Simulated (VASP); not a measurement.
# BeS (P1) in VASP: notebook

The runs below take BeS through single point, with r2SCAN.

Everything below comes from runs of VASP 6.6.1. Logs are shortened: lines on timing, memory, paths and dates and some standing lists are left out, and cuts for length are marked.

### Step 1. The cell of the first run

The typed cell holds 24 atoms: a = 5.883 Å, b = 5.883 Å, c = 8.824 Å, α = 90.00°, β = 90.00°, γ = 90.00°.

### Step 2. Single point, r2SCAN

The input, POSCAR:

```
BeS
1.0
    5.8827700809      0.0000000000      0.0000000000
    0.0000000000      5.8827700809      0.0000000000
    0.0000000000      0.0000000000      8.8241551214
Be S
12 12
Direct
   -0.0074500617     -0.0032799174     -0.0176964251
    0.0222791301     -0.0107342288      0.3373740555
   -0.0131276591      0.0099820321      0.6735614819
   -0.0003455855      0.4867392335     -0.0035834592
   -0.0053500306      0.5168490283      0.3413958570
   -0.0112074752      0.5156662522      0.6688081656
    0.5006901442      0.0107155301      0.0214865896
    0.5184824425      0.0199752835      0.3188638415
    0.4993909263      0.0105258236      0.6690704004
    0.4964305862      0.4928508101     -0.0032312442
    0.5050352061      0.4937913534      0.3482970276
    0.4821415695      0.4964836225      0.6637435448
    0.2513402665      0.2498051054      0.1601161789
    0.2454925112      0.2510189893      0.5037120199
    0.2587211431      0.2532696297      0.8351546294
    0.2475947521      0.7388849029      0.1672404870
    0.2583257512      0.7424891573      0.4988537644
    0.2500252398      0.7564983739      0.8316280595
    0.7460539745      0.2465222982      0.1618639949
    0.7400556099      0.2627552970      0.4954027825
    0.7512923230      0.2457349140      0.8393577513
    0.7549581131      0.7484691632      0.1781438538
    0.7586951281      0.7462549003      0.5029670194
    0.7411083452      0.7471755550      0.8204743571
```

The input, INCAR.step1:

```
SYSTEM = BeS
ALGO     = Normal         ! electronic algorithm
EDIFF    = 1E-4           ! SCF threshold, eV
ENCUT    = 520            ! plane-wave cutoff, eV
GGA      = PE             ! functional
ISMEAR   = -1             ! smearing method
LASPH    = .TRUE.         ! aspherical terms in the spheres
LCHARG   = .FALSE.        ! write CHGCAR
LREAL    = Auto         
LWAVE    = .TRUE.         ! write WAVECAR
NBANDS   = 66             ! bands
NELM     = 80             ! most SCF steps
PREC     = Accurate       ! precision mode
SIGMA    = 0.052          ! smearing width, eV
```

The input, INCAR.step2:

```
SYSTEM = BeS
ALGO     = Normal         ! electronic algorithm
EDIFF    = 1E-6           ! SCF threshold, eV
ENCUT    = 520            ! plane-wave cutoff, eV
ISIF     = 2              ! what is computed and relaxed
ISMEAR   = -1             ! smearing method
ISTART   = 1            
LASPH    = .TRUE.         ! aspherical terms in the spheres
LCHARG   = .FALSE.        ! write CHGCAR
LMIXTAU  = .TRUE.       
LREAL    = Auto         
LWAVE    = .FALSE.        ! write WAVECAR
METAGGA  = R2SCAN         ! meta-GGA
NBANDS   = 66             ! bands
NELM     = 80             ! most SCF steps
PREC     = Accurate       ! precision mode
SIGMA    = 0.052          ! smearing width, eV
```

The input, KPOINTS:

```
k-points
0
G
  2 2 2
  0 0 0
```

Potentials or basis: VASP PAW PBE potentials, release 64 (Be, S).

Started as:

```
$ cat potpaw_PBE.64/Be/POTCAR potpaw_PBE.64/S/POTCAR > POTCAR
$ cp INCAR.step1 INCAR
$ mpirun -np 1 vasp_std > vasp.out
$ cp INCAR.step2 INCAR
$ mpirun -np 1 vasp_std > vasp.out
```

OUTCAR:

```text
SYSTEM = BeS
   EDIFF = 1E-6
   ENCUT = 520
   ISIF = 2
   ISMEAR = -1
   ISTART = 1
   LASPH = .TRUE.
   LREAL = Auto
   METAGGA = R2SCAN
   NELM = 80
   PREC = Accurate

 ion  position               nearest neighbor table
   1  0.993  0.997  0.982-  21 2.40  18 2.46  24 2.53  15 2.53
   2  0.022  0.989  0.337-  17 2.46  16 2.49  14 2.50  22 2.54  23 2.57  13 2.57
   3  0.987  0.010  0.674-  21 2.45  24 2.48  23 2.54  18 2.56  14 2.56  15 2.58
   4  1.000  0.487  0.996-  21 2.46  13 2.49  15 2.50  19 2.52  16 2.57
   5  0.995  0.517  0.341-  23 2.40  22 2.43  17 2.47  16 2.51  20 2.51  14 2.58
   6  0.989  0.516  0.669-  24 2.40  23 2.41  18 2.54  17 2.56  20 2.59
   7  0.501  0.011  0.021-  19 2.35  13 2.37  16 2.54  22 2.56  21 2.58
   8  0.518  0.020  0.319-  19 2.34  22 2.46  20 2.48  13 2.50
   9  0.499  0.011  0.669-  15 2.49  24 2.49  14 2.52  21 2.52  18 2.54  20 2.56
  10  0.496  0.493  0.997-  15 2.44  13 2.49  21 2.51  19 2.53  16 2.55  18 2.57
  11  0.505  0.494  0.348-  20 2.33  17 2.45  14 2.50  23 2.51  22 2.58
  12  0.482  0.496  0.664-  17 2.44  14 2.45  15 2.46  18 2.53  20 2.53  24 2.53
  13  0.251  0.250  0.160-   7 2.37  10 2.49   4 2.49   8 2.50   2 2.57
  14  0.245  0.251  0.504-  12 2.45   2 2.50  11 2.50   9 2.52   3 2.56   5 2.58
  15  0.259  0.253  0.835-  10 2.44  12 2.46   9 2.49   4 2.50   1 2.53   3 2.58
  16  0.248  0.739  0.167-   2 2.49   5 2.51   7 2.54  10 2.55   4 2.57
  17  0.258  0.742  0.499-  12 2.44  11 2.45   2 2.46   5 2.47   6 2.56
  18  0.250  0.756  0.832-   1 2.46  12 2.53   6 2.54   9 2.54   3 2.56  10 2.57
  19  0.746  0.247  0.162-   8 2.34   7 2.35   4 2.52  10 2.53
  20  0.740  0.263  0.495-  11 2.33   8 2.48   5 2.51  12 2.53   9 2.56   6 2.59
  21  0.751  0.246  0.839-   1 2.40   3 2.45   4 2.46  10 2.51   9 2.52   7 2.58
  22  0.755  0.748  0.178-   5 2.43   8 2.46   2 2.54   7 2.56  11 2.58
  23  0.759  0.746  0.503-   5 2.40   6 2.41  11 2.51   3 2.54   2 2.57
  24  0.741  0.747  0.820-   6 2.40   3 2.48   9 2.49   1 2.53  12 2.53

  LATTYP: Found a simple tetragonal cell.
 ALAT       =     5.8827700809
 C/A-ratio  =     1.5000000000

  Lattice vectors:

 A1 = (   5.8827700809,   0.0000000000,   0.0000000000)
 A2 = (   0.0000000000,   5.8827700809,   0.0000000000)
 A3 = (   0.0000000000,   0.0000000000,   8.8241551214)

Analysis of symmetry for initial positions (statically):
=====================================================================
 Subroutine PRICEL returns:
 Original cell was already a primitive cell.

 Routine SETGRP: Setting up the symmetry group for a
 simple tetragonal supercell.

 Subroutine GETGRP returns: Found  1 space group operations
 (whereof  1 operations were pure point group operations)
 out of a pool of 16 trial point group operations.

The static configuration has the point symmetry C_1 .

Analysis of symmetry for dynamics (positions and initial velocities):
=====================================================================
 Subroutine PRICEL returns:
 Original cell was already a primitive cell.

 Routine SETGRP: Setting up the symmetry group for a
 simple tetragonal supercell.

 Subroutine GETGRP returns: Found  1 space group operations
 (whereof  1 operations were pure point group operations)
 out of a pool of 16 trial point group operations.

The dynamic configuration has the point symmetry C_1 .

 Subroutine INISYM returns: Found  1 space group operations
 (whereof  1 operations are pure point group operations),
 and found     1 'primitive' translations

----------------------------------------------------------------------------------------

                                     Primitive cell

  volume of cell :     305.3774

  direct lattice vectors                    reciprocal lattice vectors
     5.882770081  0.000000000  0.000000000     0.169987946  0.000000000  0.000000000
     0.000000000  5.882770081  0.000000000     0.000000000  0.169987946  0.000000000
     0.000000000  0.000000000  8.824155121     0.000000000  0.000000000  0.113325297

  length of vectors
     5.882770081  5.882770081  8.824155121     0.169987946  0.169987946  0.113325297

  position of ions in fractional coordinates (direct lattice)
     0.992549938  0.996720083  0.982303575
     0.022279130  0.989265771  0.337374055
     0.986872341  0.009982032  0.673561482
     0.999654415  0.486739234  0.996416541
     0.994649969  0.516849028  0.341395857
     0.988792525  0.515666252  0.668808166
[... 16 lines left out ...]
     0.758695128  0.746254900  0.502967019
     0.741108345  0.747175555  0.820474357

  ion indices of the primitive-cell ions
   primitive index   ion index
                 1           1
                 2           2
                 3           3
                 4           4
                 5           5
                 6           6
[... 16 lines left out ...]
                23          23
                24          24

----------------------------------------------------------------------------------------

 KPOINTS: k-points

Automatic generation of k-mesh.
 Grid dimensions read from file:
 generate k-points for:    2    2    2

 Generating k-lattice:

  Cartesian coordinates                     Fractional coordinates (reciprocal lattice)
     0.084993973  0.000000000  0.000000000     0.500000000  0.000000000  0.000000000
     0.000000000  0.084993973  0.000000000     0.000000000  0.500000000  0.000000000
     0.000000000  0.000000000  0.056662649     0.000000000  0.000000000  0.500000000

  Length of vectors
     0.084993973  0.084993973  0.056662649

  Shift w.r.t. Gamma in fractional coordinates (k-lattice)
     0.000000000  0.000000000  0.000000000

 Subroutine IBZKPT returns following result:
 ===========================================

 Found      8 irreducible k-points:

 Following reciprocal coordinates:
            Coordinates               Weight
  0.000000  0.000000  0.000000      1.000000
  0.500000  0.000000  0.000000      1.000000
  0.000000  0.500000  0.000000      1.000000
  0.500000  0.500000  0.000000      1.000000
  0.000000  0.000000  0.500000      1.000000
  0.500000  0.000000  0.500000      1.000000
  0.000000  0.500000  0.500000      1.000000
  0.500000  0.500000  0.500000      1.000000
   k-points           NKPTS =      8   k-points in BZ     NKDIM =      8   number of bands    NBANDS=     66
   number of dos      NEDOS =    301   number of ions     NIONS =     24
   total plane-waves  NPLWV = 161280
   dimension x,y,z NGX =    48 NGY =   48 NGZ =   70
   dimension x,y,z NGXF=    96 NGYF=   96 NGZF=  140
   ions per type =              12  12
   NGX,Y,Z   is equivalent  to a cutoff of  13.56, 13.56, 13.19 a.u.
   NGXF,Y,Z  is equivalent  to a cutoff of  27.13, 27.13, 26.38 a.u.
 SYSTEM =  BeS
   PREC   = accura    normal or accurate (medium, high low for compatibility)
   ISTART =      1    job   : 0-new  1-cont  2-samecut
   ICHARG =      0    charge: 1-file 2-atom 10-const
   ISPIN  =      1    spin polarized calculation?
   LNONCOLLINEAR =      F non collinear calculations
   LSORBIT =      F    spin-orbit coupling
   LASPH  =      T    aspherical Exc in radial PAW
   ENCUT  =  520.0 eV  38.22 Ry    6.18 a.u.  10.94 10.94 16.41*2*pi/ulx,y,z
   NELM   =     80;   NELMIN=  2; NELMDL=  0     # of ELM steps
   EDIFF  = 0.1E-05   stopping-criterion for ELM
   LREAL  =      T    real-space projection
   EDIFFG = 0.1E-04   stopping-criterion for IOM
   NSW    =      0    number of steps for IOM
   IBRION =     -1    ionic relax: 0-MD 1-quasi-New 2-CG
   NFREE  =      0    steps in history (QN), initial steepest desc. (CG)
   ISIF   =      2    stress and relaxation
   ISYM   =      2    0-nonsym 1-usesym 2-fastsym
   POTIM  = 0.5000    time-step for ionic-motion
   TEBEG  =    0.0;   TEEND  =   0.0 temperature during run
   PSTRESS=    0.0 pullay stress
   NELECT =      96.0000    total number of electrons
   NUPDOWN=      -1.0000    fix difference up-down
   EMIN   =  10.00;   EMAX   =-10.00  energy-range for DOS
   EFERMI =   0.00;   METHOD = LEGACY
   ISMEAR =    -1;   SIGMA  =   0.05  broadening in eV -4-tet -1-fermi 0-gaus
   EFERMI_NEDOS =   21; number of points for ismear=-14 and -15
   IALGO  =     38    algorithm
   IMIX   =      4    mixing-type and parameters
     AMIX     =   0.40;   BMIX     =  1.00
     AMIX_MAG =   1.60;   BMIX_MAG =  1.00
  volume/ion in A,a.u.               =      12.72        85.87
  Fermi-wavevector in a.u.,A,eV,Ry     =   1.113148  2.103545 16.858961  1.239099
  Thomas-Fermi vector in A             =   2.249730
   LORBIT       =      0    0 simple, 1 ext, 2 COOP (PROOUT), +10 PAW based schemes
   METAGGA = R2SCAN    functional components
   LHFCALC =     F    Hartree Fock is set to
   AEXX    =    0.0000 exact exchange contribution
   IVDW    =     0    specifies the selected vdW correction
   LEPSILON=     F    determine dielectric tensor
   LRPA    =     F    only Hartree local field effects (RPA)
 non-spin polarized calculation
  energy-cutoff  :      520.00
  volume of cell :      305.38
 maximum number of plane-waves:      8272
 NGX is ok and might be reduce to    48
   NGX = 21   NGY = 21   NGZ = 33

 number of electron      96.0000004 magnetization

 Free energy of the ion-electron system (eV)
  ---------------------------------------------------
  ext. energy  EPLUGINS =         0.00000000
  ---------------------------------------------------
  free energy    TOTEN  =      -137.38233539 eV

  energy without entropy =     -137.31094101  energy(sigma->0) =     -137.34663820

 E-fermi :   7.6403     XC(G=0): -11.2315

 val. band max:        7.6159413680   @ k =   0.0000   0.0000   0.0000
 cond. band min:       7.6415003726   @ k =   0.0000   0.0000   0.5000
 fundamental gap:      0.0255590046
 Fermi energy:         7.6402718282

 k-point     1 :       0.0000    0.0000    0.0000
  band No.  band energies     occupation
      1      -9.4444      2.00000
      2      -8.2018      2.00000
      3      -8.1636      2.00000
      4      -7.5196      2.00000
      5      -7.5079      2.00000
      6      -6.3075      2.00000
[... 493 lines left out ...]
     59      11.6320      0.00000
     60      11.7060      0.00000
 [bands above 60 left out]

------------------------ aborting loop because EDIFF is reached ----------------------------------------

  FORCE on cell =-STRESS in cart. coord.  units (eV):
  Direction    XX          YY          ZZ          XY          YZ          ZX
  --------------------------------------------------------------------------------------
  -------------------------------------------------------------------------------------
  Total       -5.7946185     -8.4113654      9.3527081     -0.0577314     -0.0365693     -0.2439858
  in kB      -30.4017475    -44.1306371     49.0694372     -0.3028907     -0.1918626     -1.2800835
  external PRESSURE =      -8.4876491 kB  Pullay stress =       0.0000000 kB

 VOLUME and BASIS-vectors are now :
 -----------------------------------------------------------------------------
  energy-cutoff  :      520.00
  volume of cell :      305.38
      direct lattice vectors                 reciprocal lattice vectors
     5.882770081  0.000000000  0.000000000     0.169987946  0.000000000  0.000000000
     0.000000000  5.882770081  0.000000000     0.000000000  0.169987946  0.000000000
     0.000000000  0.000000000  8.824155121     0.000000000  0.000000000  0.113325297

 POSITION                                       TOTAL-FORCE (eV/Angst)
 -----------------------------------------------------------------------------------
      5.83894      5.86348      8.66800         0.005485      0.140998     -0.107147
      0.13106      5.81962      2.97704         0.147512     -0.209587     -0.095299
      5.80554      0.05872      5.94361        -0.054389      0.012353      0.101583
      5.88074      2.86338      8.79253         0.241974     -0.283036      0.009370
      5.85130      3.04050      3.01253        -0.105057      0.365672      0.253214
      5.81684      3.03355      5.90167        -0.127538      0.333188     -0.004528
[... 16 lines left out ...]
      4.46323      4.39005      4.43826         1.202900      0.578594      0.353119
      4.35977      4.39546      7.23999        -0.107572     -0.377065     -0.470623
 -----------------------------------------------------------------------------------
    total drift:                               -0.001098      0.000997     -0.002396

  FREE ENERGIE OF THE ION-ELECTRON SYSTEM (eV)
  ---------------------------------------------------
  free  energy   TOTEN  =      -137.3823353932 eV

  energy  without entropy=     -137.3109410148  energy(sigma->0) =     -137.34663820
```

Run time: 6.7 min. Hardware: 1 thread of Intel Xeon 6975P-C (Granite Rapids), shared host; peak memory 0.46 GiB.

What came out:

```
Free energy            : -137.3823 eV
Pressure               : -0.8 GPa
Largest force          : 1.459 eV/Å
Band gap on the k mesh : zero (band 48 reaches 7.82 eV, above the bottom of band 49 at 7.43 eV)
```

Forces on the atoms (eV/Å):
```
Be   0.005  0.141 -0.107
Be   0.148 -0.210 -0.095
Be  -0.054  0.012  0.102
Be   0.242 -0.283  0.009
Be  -0.105  0.366  0.253
Be  -0.128  0.333 -0.005
Be  -0.231  0.484  0.265
Be   0.337  0.162 -0.194
Be  -0.179 -0.036  0.154
Be  -0.220 -0.323  0.098
Be  -0.015  0.173  0.117
Be  -0.204 -0.031 -0.099
S   -0.096 -0.696 -0.160
S   -1.039 -0.715  0.508
S    0.668  0.633 -0.030
S    0.029  0.055 -0.418
S    0.676 -0.415 -0.634
S   -0.835  0.517  0.359
S   -0.397 -0.134 -0.475
S   -0.910  0.076 -0.753
S    1.337 -0.516  0.272
S   -0.122  0.205  0.952
S    1.203  0.579  0.353
S   -0.108 -0.377 -0.471
```

Stress tensor (GPa, compression positive):
```
-3.04 -0.03 -0.13
-0.03 -4.41 -0.02
-0.13 -0.02  4.91
```

Levels at points of the mesh, in eV from the Fermi level:
```
           k point  band 44  band 45  band 46  band 47  band 48  band 49  band 50  band 51  band 52  band 53
(0.00, 0.00, 0.00)    -0.47    -0.40    -0.36    -0.21    -0.17    -0.04    -0.02     0.44     0.50     0.55
(0.50, 0.00, 0.00)    -0.49    -0.28    -0.23     0.12     0.18     0.32     0.42     0.49     0.55     1.06
(0.00, 0.50, 0.00)    -0.37    -0.26    -0.21    -0.03     0.13     0.15     0.40     0.44     0.58     1.06
(0.50, 0.50, 0.00)    -3.70    -0.77    -0.63    -0.55    -0.49     2.76     2.80     2.88     2.92     2.97
(0.00, 0.00, 0.50)    -0.84    -0.72    -0.61    -0.49    -0.26    -0.21     0.00     0.11     0.15     0.28
(0.50, 0.00, 0.50)    -1.30    -1.11    -0.98    -0.77    -0.59     0.08     0.24     1.04     1.13     1.32
(0.00, 0.50, 0.50)    -1.33    -1.10    -1.08    -0.84    -0.66     0.16     0.25     1.03     1.09     1.30
(0.50, 0.50, 0.50)    -2.95    -2.89    -2.83    -2.75    -2.63     1.33     1.47     1.61     1.77     1.91
```

Caveat: the k points lie up to 0.53 Å⁻¹ apart; the PAW data sets were made with another functional, which shifts forces and pressure a little.

(Continued in part 2 of 2.)
